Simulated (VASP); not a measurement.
# BiAu3 (Pm-3m) in VASP: single point with PBE

Aim: the single point of BiAu3 with PBE.

Program: VASP 6.6.1. These are calculated values, not measurements. Logs are shortened: lines on timing, memory, paths and dates and some standing lists are left out, and cuts for length are marked.

## 1. The cell of the first run

Symmetry: Pm-3m, No. 221, cubic system. The conventional cell has a = 4.370 Å, b = 4.370 Å, c = 4.370 Å, α = 90.00°, β = 90.00°, γ = 90.00°. Au (site symmetry 4/mmm) has 8 Au at 3.09 Å and 4 Bi at 3.09 Å within 4.1 Å. Bi (site symmetry m-3m) has 12 Au at 3.09 Å within 4.1 Å.

## 2. Single point, PBE

The input, POSCAR:

```
BiAu3
1.0
    4.3696380000      0.0000000000      0.0000000000
    0.0000000000      4.3696380000      0.0000000000
    0.0000000000      0.0000000000      4.3696380000
Au Bi
3 1
Direct
    0.0000000000      0.5000000000      0.5000000000
    0.5000000000      0.0000000000      0.5000000000
    0.5000000000      0.5000000000      0.0000000000
    0.0000000000      0.0000000000      0.0000000000
```

The input, INCAR.step1:

```
SYSTEM = BiAu3
PREC = Accurate
ENCUT = 400
EDIFF = 1E-6
ISMEAR = -1
SIGMA = 0.1
LREAL = .FALSE.
LASPH = .TRUE.
NELM = 120
ALGO = Normal
ISIF = 2
LWAVE = .FALSE.
LCHARG = .TRUE.
LMAXMIX = 4
GGA = PE
NBANDS = 32
GGA_COMPAT = .FALSE.
NEDOS = 2001
LORBIT = 11
```

The input, KPOINTS.step1:

```
regular mesh
0
G
  8 8 8
  0 0 0
```

The input, INCAR.step2:

```
SYSTEM = BiAu3
PREC = Accurate
ENCUT = 400
EDIFF = 1E-6
ISMEAR = -5
SIGMA = 0.1
LREAL = .FALSE.
LASPH = .TRUE.
NELM = 120
ALGO = Normal
ISIF = 2
LWAVE = .FALSE.
LCHARG = .FALSE.
LMAXMIX = 4
GGA = PE
LORBIT = 11
NEDOS = 1001
ICHARG = 11
GGA_COMPAT = .FALSE.
```

The input, KPOINTS.step2:

```
regular mesh
0
G
  12 12 12
  0 0 0
```

Potentials or basis: VASP PAW PBE potentials, release 64 (Au, Bi_d).

The run is started by

```sh
$ cat potpaw_PBE.64/Au/POTCAR potpaw_PBE.64/Bi_d/POTCAR > POTCAR
$ cp INCAR.step1 INCAR
$ cp KPOINTS.step1 KPOINTS
$ mpirun -np 1 vasp_std > vasp.out
$ cp INCAR.step2 INCAR
$ cp KPOINTS.step2 KPOINTS
$ mpirun -np 1 vasp_std > vasp.out
```

OUTCAR:

```text
SYSTEM = BiAu3
   PREC = Accurate
   ENCUT = 400
   EDIFF = 1E-6
   ISMEAR = -5
   LREAL = .FALSE.
   LASPH = .TRUE.
   NELM = 120
   ISIF = 2
   GGA = PE
   LORBIT = 11
   ICHARG = 11

 ion  position               nearest neighbor table
   1  0.000  0.500  0.500-   2 3.09   3 3.09   4 3.09   3 3.09   4 3.09   2 3.09   4 3.09   4 3.09
                             2 3.09   3 3.09   3 3.09   2 3.09
   2  0.500  0.000  0.500-   1 3.09   3 3.09   4 3.09   3 3.09   4 3.09   1 3.09   3 3.09   3 3.09
                             1 3.09   4 3.09   4 3.09   1 3.09
   3  0.500  0.500  0.000-   1 3.09   2 3.09   4 3.09   1 3.09   2 3.09   2 3.09   4 3.09   2 3.09
                             1 3.09   4 3.09   1 3.09   4 3.09
   4  0.000  0.000  0.000-   1 3.09   2 3.09   3 3.09   1 3.09   2 3.09   1 3.09   3 3.09   1 3.09
                             2 3.09   3 3.09   2 3.09   3 3.09

  LATTYP: Found a simple cubic cell.
 ALAT       =     4.3696380000

  Lattice vectors:

 A1 = (   4.3696380000,   0.0000000000,   0.0000000000)
 A2 = (   0.0000000000,   4.3696380000,   0.0000000000)
 A3 = (   0.0000000000,   0.0000000000,   4.3696380000)

Analysis of symmetry for initial positions (statically):
=====================================================================
 Subroutine PRICEL returns:
 Original cell was already a primitive cell.

 Routine SETGRP: Setting up the symmetry group for a
 simple cubic supercell.

 Subroutine GETGRP returns: Found 48 space group operations
 (whereof 48 operations were pure point group operations)
 out of a pool of 48 trial point group operations.

The static configuration has the point symmetry O_h .

Analysis of symmetry for dynamics (positions and initial velocities):
=====================================================================
 Subroutine PRICEL returns:
 Original cell was already a primitive cell.

 Routine SETGRP: Setting up the symmetry group for a
 simple cubic supercell.

 Subroutine GETGRP returns: Found 48 space group operations
 (whereof 48 operations were pure point group operations)
 out of a pool of 48 trial point group operations.

The dynamic configuration has the point symmetry O_h .

 Subroutine INISYM returns: Found 48 space group operations
 (whereof 48 operations are pure point group operations),
 and found     1 'primitive' translations

----------------------------------------------------------------------------------------

                                     Primitive cell

  volume of cell :      83.4327

  direct lattice vectors                    reciprocal lattice vectors
     4.369638000  0.000000000  0.000000000     0.228851909  0.000000000  0.000000000
     0.000000000  4.369638000  0.000000000     0.000000000  0.228851909  0.000000000
     0.000000000  0.000000000  4.369638000     0.000000000  0.000000000  0.228851909

  length of vectors
     4.369638000  4.369638000  4.369638000     0.228851909  0.228851909  0.228851909

  position of ions in fractional coordinates (direct lattice)
     0.000000000  0.500000000  0.500000000
     0.500000000  0.000000000  0.500000000
     0.500000000  0.500000000  0.000000000
     0.000000000  0.000000000  0.000000000

  ion indices of the primitive-cell ions
   primitive index   ion index
                 1           1
                 2           2
                 3           3
                 4           4

----------------------------------------------------------------------------------------

 KPOINTS: regular mesh

Automatic generation of k-mesh.
 Grid dimensions read from file:
 generate k-points for:   12   12   12

 Generating k-lattice:

  Cartesian coordinates                     Fractional coordinates (reciprocal lattice)
     0.019070992  0.000000000  0.000000000     0.083333333  0.000000000  0.000000000
     0.000000000  0.019070992  0.000000000     0.000000000  0.083333333  0.000000000
     0.000000000  0.000000000  0.019070992     0.000000000  0.000000000  0.083333333

  Length of vectors
     0.019070992  0.019070992  0.019070992

  Shift w.r.t. Gamma in fractional coordinates (k-lattice)
     0.000000000  0.000000000  0.000000000

 TETIRR: Found    854 inequivalent tetrahedra from    10368

 Subroutine IBZKPT returns following result:
 ===========================================

 Found     84 irreducible k-points:

 Following reciprocal coordinates:
            Coordinates               Weight
  0.000000  0.000000  0.000000      1.000000
  0.083333  0.000000  0.000000      6.000000
  0.166667  0.000000  0.000000      6.000000
  0.250000  0.000000  0.000000      6.000000
  0.333333  0.000000  0.000000      6.000000
  0.416667  0.000000  0.000000      6.000000
[... 16 lines left out ...]
  0.333333  0.333333  0.000000     12.000000
  0.416667  0.333333  0.000000     24.000000
 [... further k-points ...]
   k-points           NKPTS =     84   k-points in BZ     NKDIM =     84   number of bands    NBANDS=     28
   number of dos      NEDOS =   1001   number of ions     NIONS =      4
   total plane-waves  NPLWV =  27000
   dimension x,y,z NGX =    30 NGY =   30 NGZ =   30
   dimension x,y,z NGXF=    60 NGYF=   60 NGZF=   60
   ions per type =               3   1
   NGX,Y,Z   is equivalent  to a cutoff of  11.41, 11.41, 11.41 a.u.
   NGXF,Y,Z  is equivalent  to a cutoff of  22.83, 22.83, 22.83 a.u.
 SYSTEM =  BiAu3
   PREC   = accura    normal or accurate (medium, high low for compatibility)
   ISTART =      0    job   : 0-new  1-cont  2-samecut
   ICHARG =     11    charge: 1-file 2-atom 10-const
   ISPIN  =      1    spin polarized calculation?
   LNONCOLLINEAR =      F non collinear calculations
   LSORBIT =      F    spin-orbit coupling
   LASPH  =      T    aspherical Exc in radial PAW
   ENCUT  =  400.0 eV  29.40 Ry    5.42 a.u.   7.13  7.13  7.13*2*pi/ulx,y,z
   NELM   =    120;   NELMIN=  2; NELMDL=  0     # of ELM steps
   EDIFF  = 0.1E-05   stopping-criterion for ELM
   LREAL  =      F    real-space projection
   EDIFFG = 0.1E-04   stopping-criterion for IOM
   NSW    =      0    number of steps for IOM
   IBRION =     -1    ionic relax: 0-MD 1-quasi-New 2-CG
   NFREE  =      0    steps in history (QN), initial steepest desc. (CG)
   ISIF   =      2    stress and relaxation
   ISYM   =      2    0-nonsym 1-usesym 2-fastsym
   POTIM  = 0.5000    time-step for ionic-motion
   TEBEG  =    0.0;   TEEND  =   0.0 temperature during run
   PSTRESS=    0.0 pullay stress
   NELECT =      48.0000    total number of electrons
   NUPDOWN=      -1.0000    fix difference up-down
   EMIN   =  10.00;   EMAX   =-10.00  energy-range for DOS
   EFERMI =   0.00;   METHOD = LEGACY
   ISMEAR =    -5;   SIGMA  =   0.10  broadening in eV -4-tet -1-fermi 0-gaus
   EFERMI_NEDOS =   21; number of points for ismear=-14 and -15
   IALGO  =     38    algorithm
   IMIX   =      4    mixing-type and parameters
     AMIX     =   0.40;   BMIX     =  1.00
     AMIX_MAG =   1.60;   BMIX_MAG =  1.00
  volume/ion in A,a.u.               =      20.86       140.76
  Fermi-wavevector in a.u.,A,eV,Ry     =   1.361580  2.573013 25.223837  1.853900
  Thomas-Fermi vector in A             =   2.488144
   LORBIT       =     11    0 simple, 1 ext, 2 COOP (PROOUT), +10 PAW based schemes
   GGA     = PE    functional components
   LHFCALC =     F    Hartree Fock is set to
   AEXX    =    0.0000 exact exchange contribution
   IVDW    =     0    specifies the selected vdW correction
   LEPSILON=     F    determine dielectric tensor
   LRPA    =     F    only Hartree local field effects (RPA)
 non-spin polarized calculation
 Fermi weights with tetrahedron method with Bloechl corrections
  energy-cutoff  :      400.00
  volume of cell :       83.43
 maximum number of plane-waves:      1568
 NGX is ok and might be reduce to    30

 number of electron      47.9999977 magnetization

 Free energy of the ion-electron system (eV)
  ---------------------------------------------------
  ext. energy  EPLUGINS =         0.00000000
  ---------------------------------------------------
  free energy    TOTEN  =       -13.33917574 eV

  energy without entropy =      -13.33917574  energy(sigma->0) =      -13.33917574

 E-fermi :   8.6209     XC(G=0): -11.7585

 val. band max:        8.6509768848   @ k =   0.3333   0.2500   0.0000
 cond. band min:       8.4785377387   @ k =   0.4167   0.3333   0.1667
 fundamental gap:     -0.1724391461
 Fermi energy:         8.6208526572

 k-point     1 :       0.0000    0.0000    0.0000
  band No.  band energies     occupation
      1     -14.4522      2.00000
      2     -14.4522      2.00000
      3     -14.4428      2.00000
      4     -14.4428      2.00000
      5     -14.4428      2.00000
      6      -3.8831      2.00000
[... 20 lines left out ...]
     27      11.3975      0.00000
     28      14.4430      0.00000

 k-point     2 :       0.0833    0.0000    0.0000
  band No.  band energies     occupation
      1     -14.4519      2.00000
      2     -14.4510      2.00000
      3     -14.4427      2.00000
      4     -14.4427      2.00000
      5     -14.4427      2.00000
      6      -3.8402      2.00000
[... 20 lines left out ...]
     27      11.4815      0.00000
     28      14.4422      0.00000

 k-point     3 :       0.1667    0.0000    0.0000
  band No.  band energies     occupation
      1     -14.4512      2.00000
      2     -14.4477      2.00000
      3     -14.4426      2.00000
      4     -14.4423      2.00000
      5     -14.4423      2.00000
      6      -3.7166      2.00000
[... 616 lines left out ...]
      3     -14.4411      2.00000
      4     -14.4409      2.00000
      5     -14.4309      2.00000
      6      -2.9173      2.00000
[... 20 lines left out ...]
     27      12.6237      0.00000
     28      13.8174      0.00000

 k-point    24 :       0.4167    0.3333    0.0000
  band No.  band energies     occupation
      1     -14.4478      2.00000
      2     -14.4421      2.00000
      3     -14.4410      2.00000
      4     -14.4408      2.00000
      5     -14.4282      2.00000
      6      -2.8013      2.00000
[... 20 lines left out ...]
     27      12.6783      0.00000
     28      13.7528      0.00000

 [... further k-points ...]

------------------------ aborting loop because EDIFF is reached ----------------------------------------

  FORCE on cell =-STRESS in cart. coord.  units (eV):
  Direction    XX          YY          ZZ          XY          YZ          ZX
  --------------------------------------------------------------------------------------
  -------------------------------------------------------------------------------------
  Total        0.2736941      0.2736941      0.2736941     -0.0000000     -0.0000000      0.0000000
  in kB        5.2558089      5.2558089      5.2558089     -0.0000000     -0.0000000      0.0000000
  external PRESSURE =       5.2558089 kB  Pullay stress =       0.0000000 kB

 VOLUME and BASIS-vectors are now :
 -----------------------------------------------------------------------------
  energy-cutoff  :      400.00
  volume of cell :       83.43
      direct lattice vectors                 reciprocal lattice vectors
     4.369638000  0.000000000  0.000000000     0.228851909  0.000000000  0.000000000
     0.000000000  4.369638000  0.000000000     0.000000000  0.228851909  0.000000000
     0.000000000  0.000000000  4.369638000     0.000000000  0.000000000  0.228851909

 POSITION                                       TOTAL-FORCE (eV/Angst)
 -----------------------------------------------------------------------------------
      0.00000      2.18482      2.18482         0.000000      0.000000      0.000000
      2.18482      0.00000      2.18482         0.000000      0.000000      0.000000
      2.18482      2.18482      0.00000         0.000000      0.000000      0.000000
      0.00000      0.00000      0.00000         0.000000      0.000000      0.000000
 -----------------------------------------------------------------------------------
    total drift:                                0.000000      0.000000     -0.000000

  FREE ENERGIE OF THE ION-ELECTRON SYSTEM (eV)
  ---------------------------------------------------
  free  energy   TOTEN  =       -13.3391757423 eV

  energy  without entropy=      -13.3391757423  energy(sigma->0) =      -13.33917574

 total charge

# of ion       s       p       d       tot
------------------------------------------
    1        0.558   0.262   8.766   9.586
    2        0.558   0.262   8.766   9.586
    3        0.558   0.262   8.766   9.586
    4        1.575   1.178   9.961  12.714
--------------------------------------------------
tot          3.249   1.964  36.257  41.471
```

Run time: 87 s. Hardware: 1 thread of Intel Xeon Platinum 8375C at 2.90GHz (Ice Lake), shared host; peak memory 0.24 GiB.

Results:

* Valence electrons inside the program's atomic spheres: Au 9.59; Bi 12.71

Levels at points of the mesh, in eV from the Fermi level:
```
           k point  band 22  band 23  band 24  band 25  band 26  band 27
(0.00, 0.00, 0.00)    -2.16    -1.88    -1.88    -1.88     2.78     2.78
(0.50, 0.00, 0.00)    -2.16    -1.55     1.24     1.24     2.77     3.71
(0.50, 0.50, 0.00)    -3.23    -1.52    -1.52     2.50     2.95     4.24
(0.50, 0.50, 0.50)    -2.43    -2.43    -2.43    -0.67     0.65     0.65
```

Caveat: spin-orbit coupling is left out, which moves the levels of the heavy elements.
